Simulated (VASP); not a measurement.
# HF in VASP: a series of runs

The runs below take HF through single point, with PBE.

Program: VASP 6.6.1. These are calculated values, not measurements. Logs are shortened: lines on timing, memory, paths and dates and some standing lists are left out, and cuts for length are marked.

### Step 1. The cell of the first run

The cell holds a disordered packing, 20 atoms: a = 7.205 Å, b = 7.205 Å, c = 7.205 Å, α = 90.00°, β = 90.00°, γ = 90.00°.

### Step 2. Single point, PBE

INCAR reads:

```
PREC = Accurate ; ENCUT = 520
EDIFF = 1E-6 ; ISMEAR = -1
SIGMA = 0.02 ; LREAL = Auto
LASPH = T ; NELM = 100
ALGO = Normal ; ISIF = 2
LWAVE = F ; LCHARG = T
GGA = PE ; LELF = T
LVHAR = T ; NBANDS = 56
```

KPOINTS reads:

```
regular mesh
0
Gamma
  1 1 1
```

POSCAR reads:

```
HF
1.0
    7.2048320000      0.0000000000      0.0000000000
    0.0000000000      7.2048320000      0.0000000000
    0.0000000000      0.0000000000      7.2048320000
F H
10 10
Direct
    0.1098707090      0.0235397578      0.8347037100
    0.7899143242      0.2724144019      0.2999375974
    0.2683199275      0.7006825419      0.8440446634
    0.4573319683      1.0134171067      0.4476162664
    0.5328784904      0.2471535769      0.6768235540
    0.9461428108      0.9628676977      0.1512734787
    0.6609453211      0.7218350129      0.4227163104
    0.7001273590      0.5492008696      0.6990725113
    0.5559602223      0.4520022118      0.0672881755
    0.1080941235      0.6085638083      0.3498346665
    0.1804344640     -0.0768095634      0.7826136682
    0.8299985343      0.1668047222      0.2314557786
    0.3597308029      0.6331445341      0.9236579007
    0.5463971957      0.9075992334      0.4286151294
    0.5116843807      0.1548682884      0.5773486460
    1.0145968705      0.9984132871      0.0361979294
    0.6744917855      0.6530894822      0.5394157699
    0.6283699606      0.4421615938      0.6886628307
    0.6111176499      0.3859770776      0.1687062238
   -0.0034837731      0.6793357569      0.3510838282
```

Potentials or basis: VASP PAW PBE potentials, release 64 (F, H).

Run with:

```console
> cat potpaw_PBE.64/F/POTCAR potpaw_PBE.64/H/POTCAR > POTCAR
> mpirun -np 1 vasp_gam > vasp.out
```

OUTCAR:

```text
PREC = Accurate
   ENCUT = 520
   EDIFF = 1E-6
   ISMEAR = -1
   LREAL = Auto
   LASPH = T
   NELM = 100
   ISIF = 2
   GGA = PE

 ion  position               nearest neighbor table
   1  0.110  0.024  0.835-  11 0.96
   2  0.790  0.272  0.300-  12 0.95
   3  0.268  0.701  0.844-  13 1.00
   4  0.457  0.013  0.448-  14 1.01
   5  0.533  0.247  0.677-  15 0.99
   6  0.946  0.963  0.151-  16 1.00
   7  0.661  0.722  0.423-  17 0.98
   8  0.700  0.549  0.699-  18 0.93  17 1.38
   9  0.556  0.452  0.067-  19 0.96
  10  0.108  0.609  0.350-  20 0.95
  11  0.180  0.923  0.783-   1 0.96
  12  0.830  0.167  0.231-   2 0.95
  13  0.360  0.633  0.924-   3 1.00
  14  0.546  0.908  0.429-   4 1.01
  15  0.512  0.155  0.577-   5 0.99
  16  0.015  0.998  0.036-   6 1.00
  17  0.674  0.653  0.539-   7 0.98   8 1.38
  18  0.628  0.442  0.689-   8 0.93
  19  0.611  0.386  0.169-   9 0.96
  20  0.997  0.679  0.351-  10 0.95

  LATTYP: Found a simple cubic cell.
 ALAT       =     7.2048320000

  Lattice vectors:

 A1 = (   7.2048320000,   0.0000000000,   0.0000000000)
 A2 = (   0.0000000000,   7.2048320000,   0.0000000000)
 A3 = (   0.0000000000,   0.0000000000,   7.2048320000)

Analysis of symmetry for initial positions (statically):
=====================================================================
 Subroutine PRICEL returns:
 Original cell was already a primitive cell.

 Routine SETGRP: Setting up the symmetry group for a
 simple cubic supercell.

 Subroutine GETGRP returns: Found  1 space group operations
 (whereof  1 operations were pure point group operations)
 out of a pool of 48 trial point group operations.

The static configuration has the point symmetry C_1 .

Analysis of symmetry for dynamics (positions and initial velocities):
=====================================================================
 Subroutine PRICEL returns:
 Original cell was already a primitive cell.

 Routine SETGRP: Setting up the symmetry group for a
 simple cubic supercell.

 Subroutine GETGRP returns: Found  1 space group operations
 (whereof  1 operations were pure point group operations)
 out of a pool of 48 trial point group operations.

The dynamic configuration has the point symmetry C_1 .

 Subroutine INISYM returns: Found  1 space group operations
 (whereof  1 operations are pure point group operations),
 and found     1 'primitive' translations

----------------------------------------------------------------------------------------

                                     Primitive cell

  volume of cell :     374.0000

  direct lattice vectors                    reciprocal lattice vectors
     7.204832000  0.000000000  0.000000000     0.138795742  0.000000000  0.000000000
     0.000000000  7.204832000  0.000000000     0.000000000  0.138795742  0.000000000
     0.000000000  0.000000000  7.204832000     0.000000000  0.000000000  0.138795742

  length of vectors
     7.204832000  7.204832000  7.204832000     0.138795742  0.138795742  0.138795742

  position of ions in fractional coordinates (direct lattice)
     0.109870709  0.023539758  0.834703710
     0.789914324  0.272414402  0.299937597
     0.268319928  0.700682542  0.844044663
     0.457331968  0.013417107  0.447616266
     0.532878490  0.247153577  0.676823554
     0.946142811  0.962867698  0.151273479
[... 12 lines left out ...]
     0.611117650  0.385977078  0.168706224
     0.996516227  0.679335757  0.351083828

  ion indices of the primitive-cell ions
   primitive index   ion index
                 1           1
                 2           2
                 3           3
                 4           4
                 5           5
                 6           6
[... 12 lines left out ...]
                19          19
                20          20

----------------------------------------------------------------------------------------

 KPOINTS: regular mesh

Automatic generation of k-mesh.
 Grid dimensions read from file:
 generate k-points for:    1    1    1

 Generating k-lattice:

  Cartesian coordinates                     Fractional coordinates (reciprocal lattice)
     0.138795742  0.000000000  0.000000000     1.000000000  0.000000000  0.000000000
     0.000000000  0.138795742  0.000000000     0.000000000  1.000000000  0.000000000
     0.000000000  0.000000000  0.138795742     0.000000000  0.000000000  1.000000000

  Length of vectors
     0.138795742  0.138795742  0.138795742

  Shift w.r.t. Gamma in fractional coordinates (k-lattice)
     0.000000000  0.000000000  0.000000000

 Subroutine IBZKPT returns following result:
 ===========================================

 Found      1 irreducible k-points:

 Following reciprocal coordinates:
            Coordinates               Weight
  0.000000  0.000000  0.000000      1.000000
   k-points           NKPTS =      1   k-points in BZ     NKDIM =      1   number of bands    NBANDS=     56
   number of dos      NEDOS =    301   number of ions     NIONS =     20
   total plane-waves  NPLWV = 157464
   dimension x,y,z NGX =    54 NGY =   54 NGZ =   54
   dimension x,y,z NGXF=   108 NGYF=  108 NGZF=  108
   ions per type =              10  10
   NGX,Y,Z   is equivalent  to a cutoff of  12.46, 12.46, 12.46 a.u.
   NGXF,Y,Z  is equivalent  to a cutoff of  24.92, 24.92, 24.92 a.u.
 SYSTEM =  unknown system
   PREC   = accura    normal or accurate (medium, high low for compatibility)
   ISTART =      0    job   : 0-new  1-cont  2-samecut
   ICHARG =      2    charge: 1-file 2-atom 10-const
   ISPIN  =      1    spin polarized calculation?
   LNONCOLLINEAR =      F non collinear calculations
   LSORBIT =      F    spin-orbit coupling
   LASPH  =      T    aspherical Exc in radial PAW
   ENCUT  =  520.0 eV  38.22 Ry    6.18 a.u.  13.40 13.40 13.40*2*pi/ulx,y,z
   NELM   =    100;   NELMIN=  2; NELMDL= -5     # of ELM steps
   EDIFF  = 0.1E-05   stopping-criterion for ELM
   LREAL  =      T    real-space projection
   EDIFFG = 0.1E-04   stopping-criterion for IOM
   NSW    =      0    number of steps for IOM
   IBRION =     -1    ionic relax: 0-MD 1-quasi-New 2-CG
   NFREE  =      0    steps in history (QN), initial steepest desc. (CG)
   ISIF   =      2    stress and relaxation
   ISYM   =      2    0-nonsym 1-usesym 2-fastsym
   POTIM  = 0.5000    time-step for ionic-motion
   TEBEG  =    0.0;   TEEND  =   0.0 temperature during run
   PSTRESS=    0.0 pullay stress
   NELECT =      80.0000    total number of electrons
   NUPDOWN=      -1.0000    fix difference up-down
   EMIN   =  10.00;   EMAX   =-10.00  energy-range for DOS
   EFERMI =   0.00;   METHOD = LEGACY
   ISMEAR =    -1;   SIGMA  =   0.02  broadening in eV -4-tet -1-fermi 0-gaus
   EFERMI_NEDOS =   21; number of points for ismear=-14 and -15
   IALGO  =     38    algorithm
   IMIX   =      4    mixing-type and parameters
     AMIX     =   0.40;   BMIX     =  1.00
     AMIX_MAG =   1.60;   BMIX_MAG =  1.00
  volume/ion in A,a.u.               =      18.70       126.19
  Fermi-wavevector in a.u.,A,eV,Ry     =   0.979071  1.850176 13.042280  0.958581
  Thomas-Fermi vector in A             =   2.109896
   LORBIT       =      0    0 simple, 1 ext, 2 COOP (PROOUT), +10 PAW based schemes
   GGA     = PE    functional components
   LHFCALC =     F    Hartree Fock is set to
   AEXX    =    0.0000 exact exchange contribution
   IVDW    =     0    specifies the selected vdW correction
   LEPSILON=     F    determine dielectric tensor
   LRPA    =     F    only Hartree local field effects (RPA)
 non-spin polarized calculation
  energy-cutoff  :      520.00
  volume of cell :      374.00
 maximum number of plane-waves:      5030
 NGX is ok and might be reduce to    54

 number of electron      80.0000034 magnetization

 Free energy of the ion-electron system (eV)
  ---------------------------------------------------
  ext. energy  EPLUGINS =         0.00000000
  ---------------------------------------------------
  free energy    TOTEN  =       -81.93989796 eV

  energy without entropy =      -81.93989796  energy(sigma->0) =      -81.93989796

 E-fermi :  -6.4492     XC(G=0):  -5.2858

 val. band max:       -7.0157647788   @ k =   0.0000   0.0000   0.0000
 cond. band min:      -0.4240177306   @ k =   0.0000   0.0000   0.0000
 fundamental gap:      6.5917470481
 Fermi energy:        -6.4492383321

 k-point     1 :       0.0000    0.0000    0.0000
  band No.  band energies     occupation
      1     -29.5021      2.00000
      2     -28.7747      2.00000
      3     -28.7629      2.00000
      4     -28.4042      2.00000
      5     -28.3163      2.00000
      6     -28.1268      2.00000
[... 44 lines left out ...]
     51       5.0934      0.00000
     52       5.1948      0.00000
 [bands above 52 left out]

------------------------ aborting loop because EDIFF is reached ----------------------------------------

  FORCE on cell =-STRESS in cart. coord.  units (eV):
  Direction    XX          YY          ZZ          XY          YZ          ZX
  --------------------------------------------------------------------------------------
  -------------------------------------------------------------------------------------
  Total       -3.1927699     -1.4649650     -1.8908862      3.1554005      0.6690085     -0.3351570
  in kB      -13.6774971     -6.2757588     -8.1003617     13.5174103      2.8659636     -1.4357781
  external PRESSURE =      -9.3512059 kB  Pullay stress =       0.0000000 kB

 VOLUME and BASIS-vectors are now :
 -----------------------------------------------------------------------------
  energy-cutoff  :      520.00
  volume of cell :      374.00
      direct lattice vectors                 reciprocal lattice vectors
     7.204832000  0.000000000  0.000000000     0.138795742  0.000000000  0.000000000
     0.000000000  7.204832000  0.000000000     0.000000000  0.138795742  0.000000000
     0.000000000  0.000000000  7.204832000     0.000000000  0.000000000  0.138795742

 POSITION                                       TOTAL-FORCE (eV/Angst)
 -----------------------------------------------------------------------------------
      0.79160      0.16960      6.01390         0.020516      0.026823     -0.176685
      5.69120      1.96270      2.16100        -0.425759      0.229146     -0.042454
      1.93320      5.04830      6.08120         1.593551     -1.220676      1.170650
      3.29500      0.09667      3.22500         0.728849     -0.883883     -0.334935
      3.83930      1.78070      4.87640        -0.000167      0.050018      0.049514
      6.81680      6.93730      1.08990         0.396668      0.780777     -0.959274
[... 12 lines left out ...]
      4.40300      2.78090      1.21550         0.127643      0.175653     -0.197824
      7.17973      4.89450      2.52950         0.472854     -0.292778     -0.157320
 -----------------------------------------------------------------------------------
    total drift:                                0.001412     -0.006137      0.008515

  FREE ENERGIE OF THE ION-ELECTRON SYSTEM (eV)
  ---------------------------------------------------
  free  energy   TOTEN  =       -81.9398979572 eV

  energy  without entropy=      -81.9398979572  energy(sigma->0) =      -81.93989796
```

Wall time 48 s (1 thread of Intel Xeon Platinum 8259CL at 2.50GHz (Skylake/Cascade Lake), shared host); peak memory 0.34 GiB.

What came out:

```
Free energy   : -81.9399 eV
Pressure      : -0.9 GPa
Largest force : 2.451 eV/Å
```

Forces in eV/Å, atoms in the order of the input:
```
F    0.021  0.027 -0.177
F   -0.426  0.229 -0.042
F    1.594 -1.221  1.171
F    0.729 -0.884 -0.335
F    0.000  0.050  0.050
F    0.397  0.781 -0.959
F   -0.089  0.852 -0.755
F    1.074  1.755  0.324
F   -0.126 -0.049  0.120
F   -0.484  0.343  0.071
H   -0.131  0.049  0.556
H    0.394 -0.440 -0.062
H   -1.435  1.050 -1.133
H   -0.626  0.359  0.271
H    0.016  0.236  0.148
H   -0.479 -0.606  0.791
H    0.047 -0.214  0.416
H   -1.075 -2.200 -0.098
H    0.128  0.176 -0.198
H    0.473 -0.293 -0.157
```

Stress tensor (GPa, compression positive):
```
-1.37  1.35 -0.14
 1.35 -0.63  0.29
-0.14  0.29 -0.81
```

Levels at points of the mesh, in eV from the Fermi level:
```
           k point  band 38  band 39  band 40  band 41  band 42  band 43
(0.00, 0.00, 0.00)    -0.92    -0.60    -0.57     6.03     8.45     8.90
```

Caveat: the k points lie up to 0.87 Å⁻¹ apart, too coarse for converged energies, forces and pressures.

(Continued in part 2 of 2.)
